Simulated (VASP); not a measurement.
# GaS5 in VASP: further runs

The runs below take GaS5 through single point, with PBE, r2SCAN.

All numbers are computed with VASP 6.6.1; they aren't measurements. Logs are shortened: lines on timing, memory, paths and dates and some standing lists are left out, and cuts for length are marked.

### 1 The cell of the first run

The structure is tetragonal, space group P4/mmm (No. 123). Conventional cell: a = 5.748 Å, b = 5.748 Å, c = 5.243 Å, α = 90.00°, β = 90.00°, γ = 90.00°. Ga (site symmetry 4/mmm) has 8 S at 3.11 Å within 4.1 Å. S (site symmetry 4/mmm) has 4 S at 2.38 Å within 3.2 Å. S (site symmetry m2m) has 3 S at 2.37 to 2.38 Å and 2 Ga at 3.11 Å within 3.2 Å.

The cell was generated, and may not be a known phase.

### 2 Single point, PBE

INCAR reads:

```
ALGO = Normal
EDIFF = 1E-6
ENCUT = 500
GGA = PE
GGA_COMPAT = False
ISIF = 2
ISMEAR = 0
LASPH = True
LCHARG = False
LREAL = False
LWAVE = False
NBANDS = 30
NELM = 120
PREC = Accurate
SIGMA = 0.2
```

KPOINTS reads:

```
k-points
0
Gamma
  3 3 3
```

POSCAR reads:

```
GaS5
1.0
    5.7476539568      0.0000000000      0.0000000000
    0.0000000000      5.7476539568      0.0000000000
    0.0000000000      0.0000000000      5.2428725272
Ga S
1 5
Direct
    0.0000000000      0.0000000000      0.5000000000
    0.5000000000      0.5000000000      0.0000000000
    0.2065893414      0.2065893414      0.0000000000
    0.7934106586      0.7934106586      0.0000000000
    0.7934106586      0.2065893414      0.0000000000
    0.2065893414      0.7934106586      0.0000000000
```

Potentials or basis: VASP PAW PBE potentials, release 64 (Ga_d, S).

Started as:

```console
cat potpaw_PBE.64/Ga_d/POTCAR potpaw_PBE.64/S/POTCAR > POTCAR
mpirun -np 1 vasp_std > vasp.out
```

OUTCAR:

```text
EDIFF = 1E-6
   ENCUT = 500
   GGA = PE
   ISIF = 2
   ISMEAR = 0
   LASPH = True
   LREAL = False
   NELM = 120
   PREC = Accurate

 ion  position               nearest neighbor table
   1  0.000  0.000  0.500-
   2  0.500  0.500  0.000-   3 2.38   4 2.38   5 2.38   6 2.38
   3  0.207  0.207  0.000-   5 2.37   6 2.37   2 2.38
   4  0.793  0.793  0.000-   5 2.37   6 2.37   2 2.38
   5  0.793  0.207  0.000-   3 2.37   4 2.37   2 2.38
   6  0.207  0.793  0.000-   3 2.37   4 2.37   2 2.38

  LATTYP: Found a simple tetragonal cell.
 ALAT       =     5.7476539568
 C/A-ratio  =     0.9121760925

  Lattice vectors:

 A1 = (   5.7476539568,   0.0000000000,   0.0000000000)
 A2 = (   0.0000000000,   5.7476539568,   0.0000000000)
 A3 = (   0.0000000000,   0.0000000000,   5.2428725272)

Analysis of symmetry for initial positions (statically):
=====================================================================
 Subroutine PRICEL returns:
 Original cell was already a primitive cell.

 Routine SETGRP: Setting up the symmetry group for a
 simple tetragonal supercell.

 Subroutine GETGRP returns: Found 16 space group operations
 (whereof 16 operations were pure point group operations)
 out of a pool of 16 trial point group operations.

The static configuration has the point symmetry D_4h.

Analysis of symmetry for dynamics (positions and initial velocities):
=====================================================================
 Subroutine PRICEL returns:
 Original cell was already a primitive cell.

 Routine SETGRP: Setting up the symmetry group for a
 simple tetragonal supercell.

 Subroutine GETGRP returns: Found 16 space group operations
 (whereof 16 operations were pure point group operations)
 out of a pool of 16 trial point group operations.

The dynamic configuration has the point symmetry D_4h.

 Subroutine INISYM returns: Found 16 space group operations
 (whereof 16 operations are pure point group operations),
 and found     1 'primitive' translations

----------------------------------------------------------------------------------------

                                     Primitive cell

  volume of cell :     173.2011

  direct lattice vectors                    reciprocal lattice vectors
     5.747653957  0.000000000  0.000000000     0.173984030  0.000000000  0.000000000
     0.000000000  5.747653957  0.000000000     0.000000000  0.173984030  0.000000000
     0.000000000  0.000000000  5.242872527     0.000000000  0.000000000  0.190735135

  length of vectors
     5.747653957  5.747653957  5.242872527     0.173984030  0.173984030  0.190735135

  position of ions in fractional coordinates (direct lattice)
     0.000000000  0.000000000  0.500000000
     0.500000000  0.500000000  0.000000000
     0.206589341  0.206589341  0.000000000
     0.793410659  0.793410659  0.000000000
     0.793410659  0.206589341  0.000000000
     0.206589341  0.793410659  0.000000000

  ion indices of the primitive-cell ions
   primitive index   ion index
                 1           1
                 2           2
                 3           3
                 4           4
                 5           5
                 6           6

----------------------------------------------------------------------------------------

 KPOINTS: k-points

Automatic generation of k-mesh.
 Grid dimensions read from file:
 generate k-points for:    3    3    3

 Generating k-lattice:

  Cartesian coordinates                     Fractional coordinates (reciprocal lattice)
     0.057994677  0.000000000  0.000000000     0.333333333  0.000000000  0.000000000
     0.000000000  0.057994677  0.000000000     0.000000000  0.333333333  0.000000000
     0.000000000  0.000000000  0.063578378     0.000000000  0.000000000  0.333333333

  Length of vectors
     0.057994677  0.057994677  0.063578378

  Shift w.r.t. Gamma in fractional coordinates (k-lattice)
     0.000000000  0.000000000  0.000000000

 Subroutine IBZKPT returns following result:
 ===========================================

 Found      6 irreducible k-points:

 Following reciprocal coordinates:
            Coordinates               Weight
  0.000000  0.000000  0.000000      1.000000
  0.333333  0.000000  0.000000      4.000000
  0.333333  0.333333  0.000000      4.000000
  0.000000  0.000000  0.333333      2.000000
  0.333333  0.000000  0.333333      8.000000
  0.333333  0.333333  0.333333      8.000000
   k-points           NKPTS =      6   k-points in BZ     NKDIM =      6   number of bands    NBANDS=     30
   number of dos      NEDOS =    301   number of ions     NIONS =      6
   total plane-waves  NPLWV =  70560
   dimension x,y,z NGX =    42 NGY =   42 NGZ =   40
   dimension x,y,z NGXF=    84 NGYF=   84 NGZF=   80
   ions per type =               1   5
   NGX,Y,Z   is equivalent  to a cutoff of  12.15, 12.15, 12.68 a.u.
   NGXF,Y,Z  is equivalent  to a cutoff of  24.30, 24.30, 25.37 a.u.
 SYSTEM =  unknown system
   PREC   = accura    normal or accurate (medium, high low for compatibility)
   ISTART =      0    job   : 0-new  1-cont  2-samecut
   ICHARG =      2    charge: 1-file 2-atom 10-const
   ISPIN  =      1    spin polarized calculation?
   LNONCOLLINEAR =      F non collinear calculations
   LSORBIT =      F    spin-orbit coupling
   LASPH  =      T    aspherical Exc in radial PAW
   ENCUT  =  500.0 eV  36.75 Ry    6.06 a.u.  10.48 10.48  9.56*2*pi/ulx,y,z
   NELM   =    120;   NELMIN=  2; NELMDL= -5     # of ELM steps
   EDIFF  = 0.1E-05   stopping-criterion for ELM
   LREAL  =      F    real-space projection
   EDIFFG = 0.1E-04   stopping-criterion for IOM
   NSW    =      0    number of steps for IOM
   IBRION =     -1    ionic relax: 0-MD 1-quasi-New 2-CG
   NFREE  =      0    steps in history (QN), initial steepest desc. (CG)
   ISIF   =      2    stress and relaxation
   ISYM   =      2    0-nonsym 1-usesym 2-fastsym
   POTIM  = 0.5000    time-step for ionic-motion
   TEBEG  =    0.0;   TEEND  =   0.0 temperature during run
   PSTRESS=    0.0 pullay stress
   NELECT =      43.0000    total number of electrons
   NUPDOWN=      -1.0000    fix difference up-down
   EMIN   =  10.00;   EMAX   =-10.00  energy-range for DOS
   EFERMI =   0.00;   METHOD = LEGACY
   ISMEAR =     0;   SIGMA  =   0.20  broadening in eV -4-tet -1-fermi 0-gaus
   EFERMI_NEDOS =   21; number of points for ismear=-14 and -15
   IALGO  =     38    algorithm
   IMIX   =      4    mixing-type and parameters
     AMIX     =   0.40;   BMIX     =  1.00
     AMIX_MAG =   1.60;   BMIX_MAG =  1.00
  volume/ion in A,a.u.               =      28.87       194.80
  Fermi-wavevector in a.u.,A,eV,Ry     =   1.028918  1.944373 14.404113  1.058672
  Thomas-Fermi vector in A             =   2.162939
   LORBIT       =      0    0 simple, 1 ext, 2 COOP (PROOUT), +10 PAW based schemes
   GGA     = PE    functional components
   LHFCALC =     F    Hartree Fock is set to
   AEXX    =    0.0000 exact exchange contribution
   IVDW    =     0    specifies the selected vdW correction
   LEPSILON=     F    determine dielectric tensor
   LRPA    =     F    only Hartree local field effects (RPA)
 non-spin polarized calculation
 Gauss-broadening in eV      SIGMA  =   0.20
  energy-cutoff  :      500.00
  volume of cell :      173.20
 maximum number of plane-waves:      4423
 NGX is ok and might be reduce to    42

 number of electron      43.0000008 magnetization

 Free energy of the ion-electron system (eV)
  ---------------------------------------------------
  ext. energy  EPLUGINS =         0.00000000
  ---------------------------------------------------
  free energy    TOTEN  =       -20.54765850 eV

  energy without entropy =      -20.48961376  energy(sigma->0) =      -20.51863613

 E-fermi :   2.0881     XC(G=0):  -7.7314

 val. band max:        1.6815987001   @ k =   0.0000   0.0000   0.0000
 cond. band min:       2.1520304759   @ k =   0.0000   0.0000   0.0000
 fundamental gap:      0.4704317758
 Fermi energy:         2.0881115220

 k-point     1 :       0.0000    0.0000    0.0000
  band No.  band energies     occupation
      1     -13.9907      2.00000
      2     -12.5123      2.00000
      3     -12.5122      2.00000
      4     -12.4992      2.00000
      5     -12.4992      2.00000
      6     -12.4927      2.00000
[... 22 lines left out ...]
     29       6.5104      0.00000
     30       6.8174      0.00000

 k-point     2 :       0.3333    0.0000    0.0000
  band No.  band energies     occupation
      1     -13.6349      2.00000
      2     -12.6070      2.00000
      3     -12.5125      2.00000
      4     -12.5122      2.00000
      5     -12.4993      2.00000
      6     -12.4992      2.00000
[... 22 lines left out ...]
     29       7.1532      0.00000
     30       7.5463      0.00000

 k-point     3 :       0.3333    0.3333    0.0000
  band No.  band energies     occupation
      1     -13.3532      2.00000
      2     -12.6259      2.00000
      3     -12.5120      2.00000
      4     -12.5091      2.00000
      5     -12.4993      2.00000
      6     -12.4993      2.00000
[... 22 lines left out ...]
     29       6.5128      0.00000
     30       7.5074      0.00000

 k-point     4 :       0.0000    0.0000    0.3333
  band No.  band energies     occupation
      1     -13.9632      2.00000
      2     -12.5145      2.00000
      3     -12.5145      2.00000
      4     -12.5121      2.00000
      5     -12.5115      2.00000
      6     -12.4973      2.00000
[... 22 lines left out ...]
     29       5.6953      0.00000
     30       6.8829      0.00000

 k-point     5 :       0.3333    0.0000    0.3333
  band No.  band energies     occupation
      1     -13.6024      2.00000
      2     -12.6068      2.00000
      3     -12.5128      2.00000
      4     -12.5120      2.00000
      5     -12.5116      2.00000
      6     -12.4936      2.00000
[... 22 lines left out ...]
     29       7.1565      0.00000
     30       7.2408      0.00000

 k-point     6 :       0.3333    0.3333    0.3333
  band No.  band energies     occupation
      1     -13.3090      2.00000
      2     -12.6116      2.00000
      3     -12.5167      2.00000
      4     -12.5119      2.00000
      5     -12.5117      2.00000
      6     -12.4923      2.00000
[... 22 lines left out ...]
     29       6.0300      0.00000
     30       8.3275      0.00000

------------------------ aborting loop because EDIFF is reached ----------------------------------------

  FORCE on cell =-STRESS in cart. coord.  units (eV):
  Direction    XX          YY          ZZ          XY          YZ          ZX
  --------------------------------------------------------------------------------------
  -------------------------------------------------------------------------------------
  Total        0.0984082      0.0984082     -0.0210050      0.0000000      0.0000000      0.0000000
  in kB        0.9103145      0.9103145     -0.1943043      0.0000000      0.0000000      0.0000000
  external PRESSURE =       0.5421082 kB  Pullay stress =       0.0000000 kB

 VOLUME and BASIS-vectors are now :
 -----------------------------------------------------------------------------
  energy-cutoff  :      500.00
  volume of cell :      173.20
      direct lattice vectors                 reciprocal lattice vectors
     5.747653957  0.000000000  0.000000000     0.173984030  0.000000000  0.000000000
     0.000000000  5.747653957  0.000000000     0.000000000  0.173984030  0.000000000
     0.000000000  0.000000000  5.242872527     0.000000000  0.000000000  0.190735135

 POSITION                                       TOTAL-FORCE (eV/Angst)
 -----------------------------------------------------------------------------------
      0.00000      0.00000      2.62144         0.000000     -0.000000      0.000000
      2.87383      2.87383      0.00000         0.000000     -0.000000      0.000000
      1.18740      1.18740      0.00000        -0.006262     -0.006262      0.000000
      4.56025      4.56025      0.00000         0.006262      0.006262      0.000000
      4.56025      1.18740      0.00000         0.006262     -0.006262     -0.000000
      1.18740      4.56025      0.00000        -0.006262      0.006262      0.000000
 -----------------------------------------------------------------------------------
    total drift:                               -0.000000     -0.000000      0.000000

  FREE ENERGIE OF THE ION-ELECTRON SYSTEM (eV)
  ---------------------------------------------------
  free  energy   TOTEN  =       -20.5476585018 eV

  energy  without entropy=      -20.4896137639  energy(sigma->0) =      -20.51863613
```

Run time: 88 s. Hardware: 1 thread of Intel Xeon (Emerald Rapids), shared host; peak memory 0.25 GiB.

Results:

| Quantity | Value |
| --- | --- |
| Free energy | -20.5477 eV |
| Pressure | 0.1 GPa |
| Largest force | 0.009 eV/Å |
| Band gap on the k mesh | zero (an odd number of electrons rules out a gap without spin polarisation) |

Forces in eV/Å, atoms in the order of the input:
```
Ga   0.000  0.000  0.000
S    0.000  0.000  0.000
S   -0.006 -0.006  0.000
S    0.006  0.006  0.000
S    0.006 -0.006  0.000
S   -0.006  0.006  0.000
```

Levels at points of the mesh, in eV from the Fermi level:
| k point | band 18 | band 19 | band 20 | band 21 | band 22 | band 23 | band 24 | band 25 |
| --- | --- | --- | --- | --- | --- | --- | --- | --- |
| (0.00, 0.00, 0.00) | -2.30 | -1.94 | -0.41 | 0.06 | 0.06 | 1.66 | 2.49 | 2.49 |

Caveat: the k points lie up to 0.40 Å⁻¹ apart, too coarse for converged energies and pressures of a metal; an odd number of electrons without spin polarisation forces a metal; a magnetic or distorted state may lie lower.

### 3 Single point, PBE

This run uses another cell than the first one, of 30.05 Å³/atom.

INCAR reads:

```
SYSTEM = GaS5
  ALGO = Normal
  EDIFF = 1E-6
  ENCUT = 500
  GGA = PE
  GGA_COMPAT = .False.
  ISIF = 2
  ISMEAR = 0
  LASPH = .True.
  LCHARG = .False.
  LREAL = .False.
  LWAVE = .False.
  NBANDS = 30
  NELM = 120
  PREC = Accurate
  SIGMA = 0.2
```

KPOINTS reads:

```
k-points
0
Gamma
  4 4 2
  0 0 0
```

POSCAR reads:

```
GaS5
1.0
    4.5829202399      0.0000000000      0.0000000000
    0.0000000000      4.5829202399      0.0000000000
    0.0000000000      0.0000000000      8.5850103776
Ga S
1 5
Direct
    0.0000000000      0.0000000000      0.5000000000
    0.0000000000      0.5000000000      0.5000000000
    0.5000000000      0.0000000000      0.5000000000
    0.0000000000      0.5000000000      0.0000000000
    0.5000000000      0.0000000000      0.0000000000
    0.5000000000      0.5000000000      0.0000000000
```

Potentials or basis: VASP PAW PBE potentials, release 64 (Ga_d, S).

Started as:

```console
cat potpaw_PBE.64/Ga_d/POTCAR potpaw_PBE.64/S/POTCAR > POTCAR
mpirun -np 1 vasp_std > vasp.out
```

Run time: 58 s. Hardware: 1 thread of Intel Xeon 8481C, shared host; peak memory 0.28 GiB.

Results (log left out):

```yaml
Free_energy: -19.5927 eV
Pressure: -0.3 GPa
Band_gap_on_the_k_mesh: zero (an odd number of electrons rules out a gap without spin polarisation)
```

Stress tensor (GPa, compression positive):
```
-0.45  0.00  0.00
 0.00 -0.45  0.00
 0.00  0.00  0.07
```

Levels at points of the mesh, in eV from the Fermi level:
```
           k point  band 18  band 19  band 20  band 21  band 22  band 23  band 24  band 25  band 26  band 27
(0.00, 0.00, 0.00)    -0.62    -0.35    -0.35    -0.17    -0.17    -0.07     1.15     4.48     5.56     6.09
(0.50, 0.00, 0.00)    -1.40    -1.25    -1.12    -1.07    -0.09     0.22     0.62     3.60     3.93     5.89
(0.50, 0.50, 0.00)    -0.77    -0.77    -0.44    -0.44    -0.15     1.07     1.07     1.22     1.85     5.35
(0.00, 0.00, 0.50)    -0.39    -0.35    -0.35    -0.32    -0.17    -0.17     1.12     5.20     6.00     6.09
(0.50, 0.00, 0.50)    -1.39    -1.38    -1.25    -1.19    -0.09     0.22     0.59     3.60     3.96     6.01
(0.50, 0.50, 0.50)    -1.08    -1.08    -0.43    -0.43    -0.15     1.07     1.07     1.22     1.93     5.35
```

Caveat: the k points lie up to 0.37 Å⁻¹ apart, too coarse for converged energies and pressures of a metal; this functional lacks dispersion, which binds layers or chains, so the pressure and a relaxed spacing across them are unreliable; an odd number of electrons without spin polarisation forces a metal; a magnetic or distorted state may lie lower.

### 4 Single point, r2SCAN

This run uses another cell than the first one, of 19.99 Å³/atom.

POSCAR reads:

```
GaS5
1.0
    3.5075842843     -3.5077138521      0.0000000000
    3.5075842843      3.5077138521      0.0000000000
    0.0000000000      0.0000000000      4.8752119994
Ga S
1 5
Direct
    0.0000000000      0.0000000000      0.0000000000
    0.0000000000      0.5000000000      0.5000000000
    0.5000000000      0.0000000000      0.5000000000
    0.0000000000      0.5000000000      0.0000000000
    0.5000000000      0.0000000000      0.0000000000
    0.0000000000      0.0000000000      0.5000000000
```

INCAR.step1 reads:

```
SYSTEM = GaS5
PREC = Accurate
ENCUT = 550
ISMEAR = 0
SIGMA = 0.1
LREAL = .FALSE.
LASPH = .TRUE.
NELM = 120
NBANDS = 30
GGA = PE
ALGO = Normal
EDIFF = 1E-5
LWAVE = .TRUE.
LCHARG = .FALSE.
GGA_COMPAT = .FALSE.
```

INCAR.step2 reads:

```
SYSTEM = GaS5
PREC = Accurate
ENCUT = 550
EDIFF = 1E-6
ISMEAR = 0
SIGMA = 0.1
LREAL = .FALSE.
LASPH = .TRUE.
NELM = 120
ALGO = Normal
ISIF = 2
LWAVE = .FALSE.
LCHARG = .FALSE.
METAGGA = R2SCAN
LMIXTAU = .TRUE.
NBANDS = 30
ISTART = 1
GGA_COMPAT = .FALSE.
```

KPOINTS reads:

```
Automatic mesh
0
G
  6 6 6
  0 0 0
```

Started as:

```console
cat potpaw_PBE.64/Ga_d/POTCAR potpaw_PBE.64/S/POTCAR > POTCAR
cp INCAR.step1 INCAR
mpirun -np 1 vasp_std > vasp.out
cp INCAR.step2 INCAR
mpirun -np 1 vasp_std > vasp.out
```

Run time: 12 min. Hardware: 1 thread of Oxide Virtual Turin-like, shared host; peak memory 0.33 GiB.

It converged, with:

```
Free energy            : -50.2653 eV
Pressure               : -1.8 GPa
Band gap on the k mesh : zero (an odd number of electrons rules out a gap without spin polarisation)
```

Stress tensor (GPa, compression positive):
```
-2.03  0.00  0.00
 0.00 -2.03  0.00
 0.00  0.00 -1.45
```

Levels at points of the mesh, in eV from the Fermi level:
| k point | band 19 | band 20 | band 21 | band 22 | band 23 | band 24 |
| --- | --- | --- | --- | --- | --- | --- |
| (0.00, 0.00, 0.00) | -2.61 | -2.35 | 0.17 | 0.17 | 3.96 | 3.96 |
| (0.50, 0.00, 0.00) | -2.22 | -2.07 | -0.33 | -0.28 | 2.28 | 3.87 |
| (0.50, 0.50, 0.00) | -1.62 | -1.50 | -1.50 | -0.63 | 1.00 | 4.32 |
| (0.00, 0.00, 0.50) | -1.66 | -1.39 | -1.39 | -1.01 | -0.95 | 2.48 |
| (0.50, 0.00, 0.50) | -2.03 | -1.70 | -1.54 | -1.45 | -0.87 | -0.73 |
| (0.50, 0.50, 0.50) | -1.46 | -1.46 | -1.35 | -0.89 | -0.89 | -0.65 |

Caveat: the PAW data sets were made with another functional, which shifts forces and pressure a little; an odd number of electrons without spin polarisation forces a metal; a magnetic or distorted state may lie lower.

### 5 Summary

| level | cell | k mesh | cutoff (eV) | smearing | gap on the mesh (eV) | pressure (GPa) |
| --- | --- | --- | --- | --- | --- | --- |
| PBE | a = 5.748, b = 5.748, c = 5.243 Å, 6 atoms, atomic positions A | 3 × 3 × 3 | 500 | gaussian 0.2 eV | none | 0.1 |
| PBE | a = 4.583, b = 4.583, c = 8.585 Å, 6 atoms, atomic positions B | 4 × 4 × 2 | 500 | gaussian 0.2 eV | none | -0.3 |
| r2SCAN | a = 4.961, b = 4.961, c = 4.875 Å, 6 atoms, atomic positions C | 6 × 6 × 6 | 550 | gaussian 0.1 eV | none | -1.8 |

Alike in all rows: task single point; potentials or basis VASP PAW PBE potentials, release 64 (Ga_d, S); no spin polarisation.

Caveats: some runs use coarse meshes; an odd number of electrons without spin polarisation forces a metal; a magnetic or distorted state may lie lower; this functional lacks dispersion, which binds layers or chains, so the pressure and a relaxed spacing across them are unreliable (at least some runs); the PAW data sets were made with another functional, which shifts forces and pressure a little (at least some runs).

Total energies depend on the potentials used, so only differences within one code and one set of settings carry meaning.

The gap in the log of VASP goes by the Fermi energy; the results here count the filled bands.